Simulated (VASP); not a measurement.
Write the native input for VASP 6.6.1 that does the following.

* Task: single point
* Functional: HSE06
* Potentials or basis: VASP PAW PBE potentials, release 64 (Na_pv, I)
* Cutoff: 520 eV
* k mesh: 4 × 4 × 4
* Occupations: fermi-dirac, width 0.05 eV
* Spin: no spin polarisation
* Dipole correction: no
* Grid for exact exchange (PRECFOCK): Normal
* Further INCAR settings: ALGO = Normal; EDIFF = 1e-06; NBANDS = 14
* Share of exact exchange: 0.25
* Screening parameter: 0.2079 1/Å

Crystal: NaI (rock salt type).

```
Na I
1.0
     0.00000    3.17550    3.17550
     3.17550    0.00000    3.17550
     3.17550    3.17550    0.00000
Na I
1 1
Direct
  0.00000 0.00000 0.00000
  0.50000 0.50000 0.50000
```

One way to write it, as run:

POSCAR

```
NaI
1.0
    0.0000000000      3.1755025176      3.1755025176
    3.1755025176      0.0000000000      3.1755025176
    3.1755025176      3.1755025176      0.0000000000
Na I
1 1
Direct
    0.0000000000      0.0000000000      0.0000000000
    0.5000000000      0.5000000000      0.5000000000
```

INCAR.step1

```
PREC     = Accurate       # precision mode
ENCUT    = 520            # plane-wave cutoff, eV
EDIFF    = 1E-5           # SCF threshold, eV
ISMEAR   = -1             # smearing method
SIGMA    = 0.05           # smearing width, eV
LREAL    = False          # projectors in reciprocal space
LASPH    = True           # aspherical terms in the spheres
NELM     = 80             # most SCF steps
ALGO     = Normal         # electronic algorithm
ISIF     = 2              # what is computed and relaxed
LWAVE    = True           # write WAVECAR
LCHARG   = False          # write CHGCAR
NBANDS   = 14             # bands
GGA      = PE             # functional
```

INCAR.step2

```
PREC     = Accurate       # precision mode
ENCUT    = 520            # plane-wave cutoff, eV
EDIFF    = 1E-6           # SCF threshold, eV
ISMEAR   = -1             # smearing method
SIGMA    = 0.05           # smearing width, eV
LREAL    = False          # projectors in reciprocal space
LASPH    = True           # aspherical terms in the spheres
NELM     = 80             # most SCF steps
ALGO     = Normal         # electronic algorithm
ISIF     = 2              # what is computed and relaxed
LWAVE    = False          # write WAVECAR
LCHARG   = False          # write CHGCAR
GGA      = PE             # functional
LHFCALC  = True           # exact exchange
HFSCREEN = 0.2079         # screening, 1/A
PRECFOCK = Normal       
NBANDS   = 14             # bands
ISTART   = 1
```

KPOINTS

```
regular mesh
0
Gamma
  4 4 4
```

Potentials or basis: VASP PAW PBE potentials, release 64 (Na_pv, I).

Command:

```bash
$ cat potpaw_PBE.64/Na_pv/POTCAR potpaw_PBE.64/I/POTCAR > POTCAR
$ cp INCAR.step1 INCAR
$ mpirun -np 1 vasp_std > vasp.out
$ cp INCAR.step2 INCAR
$ mpirun -np 1 vasp_std > vasp.out
```

Results of the run:

```json
{
  "Pressure": "1.2 GPa",
  "Band gap on the k mesh": "4.82 eV"
}
```

Caveat: the k points lie up to 0.43 Å⁻¹ apart; the PAW data sets were made with another functional, which shifts forces and pressure a little; spin-orbit coupling is left out, which moves the levels of the heavy elements.

Wall time 3.4 min on 1 thread of Intel(R) Xeon(R) 6975P-C (Granite Rapids), with other jobs on the host, peak memory 0.31 GiB.
